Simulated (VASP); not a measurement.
Wanted: the native input for a VASP 6.6.1 run.

* Task: single point
* Functional: PBE
* Potentials or basis: VASP PAW PBE potentials, release 64 (Co_sv, Ru_sv, C, N)
* Cutoff: 700 eV
* k mesh: 4 × 4 × 4
* Occupations: gaussian, width 0.1 eV
* Spin: collinear spin, ferromagnetic start
* Starting moments: [3.0, 1.0, 0.0, 0.0, 0.0, 0.0, 0.0, 0.0, 0.0, 0.0, 0.0, 0.0, 0.0, 0.0] μB
* Dipole correction: no
* Further INCAR settings: ALGO = Normal; EDIFF = 1e-06; NBANDS = 60

The structure of CoRuC6N6 lies in POSCAR:

```
CoRuC6N6
1.0
    0.0000000000      5.0735000000      5.0735000000
    5.0735000000      0.0000000000      5.0735000000
    5.0735000000      5.0735000000      0.0000000000
Co Ru C N
1 1 6 6
Direct
    0.5000000000      0.5000000000      0.5000000000
    0.0000000000      0.0000000000      0.0000000000
    0.8131467400      0.1868532600      0.1868532600
    0.1868532600      0.8131467400      0.1868532600
    0.1868532600      0.1868532600      0.8131467400
    0.1868532600      0.8131467400      0.8131467400
    0.8131467400      0.1868532600      0.8131467400
    0.8131467400      0.8131467400      0.1868532600
    0.6978417300      0.3021582700      0.3021582700
    0.3021582700      0.6978417300      0.3021582700
    0.3021582700      0.3021582700      0.6978417300
    0.3021582700      0.6978417300      0.6978417300
    0.6978417300      0.3021582700      0.6978417300
    0.6978417300      0.6978417300      0.3021582700
```

These files were run (other wordings do the same):

INCAR

```
SYSTEM = CoRuC6N6
  PREC = Accurate
  ENCUT = 700
  EDIFF = 1E-6
  ISMEAR = 0
  SIGMA = 0.1
  LREAL = .False.
  LASPH = .True.
  NELM = 200
  ALGO = Normal
  ISIF = 2
  LWAVE = .False.
  LCHARG = .True.
  ISPIN = 2
  MAGMOM = 3 1 0 0 0 0 0 0 0 0 0 0 0 0
  LORBIT = 11
  LMAXMIX = 4
  GGA = PE
  LELF = .True.
  LVHAR = .True.
  NBANDS = 60
  GGA_COMPAT = .False.
```

KPOINTS

```
regular mesh
0
Gamma
  4 4 4
  0 0 0
```

Potentials or basis: VASP PAW PBE potentials, release 64 (Co_sv, Ru_sv, C, N).

Launch:

```sh
$ cat potpaw_PBE.64/Co_sv/POTCAR potpaw_PBE.64/Ru_sv/POTCAR potpaw_PBE.64/C/POTCAR potpaw_PBE.64/N/POTCAR > POTCAR
$ mpirun -np 1 vasp_std > vasp.out
```

It gave:

The pressure is 3.4 GPa and the largest force is 2.888 eV/Å. The band gap on the k mesh is zero (filled and empty bands overlap). The net moment is 1.00 μB per cell, the site moments are Co +0.15; Ru +0.45; C -0.01; N +0.05 μB and the valence electrons inside the program's atomic spheres are Co 14.78; Ru 13.95; C 2.62; N 3.85.

Caveat: the cell stands under pressure; a cell with one magnetic atom can't hold antiferromagnetic order, which such compounds often take; forces of over 1 eV/Å act on the atoms, so gaps and moduli don't describe the material at rest.

Run time: 8.9 min on 1 thread of Intel(R) Xeon(R) 6975P-C (Granite Rapids) (shared host), peak memory 0.96 GiB.
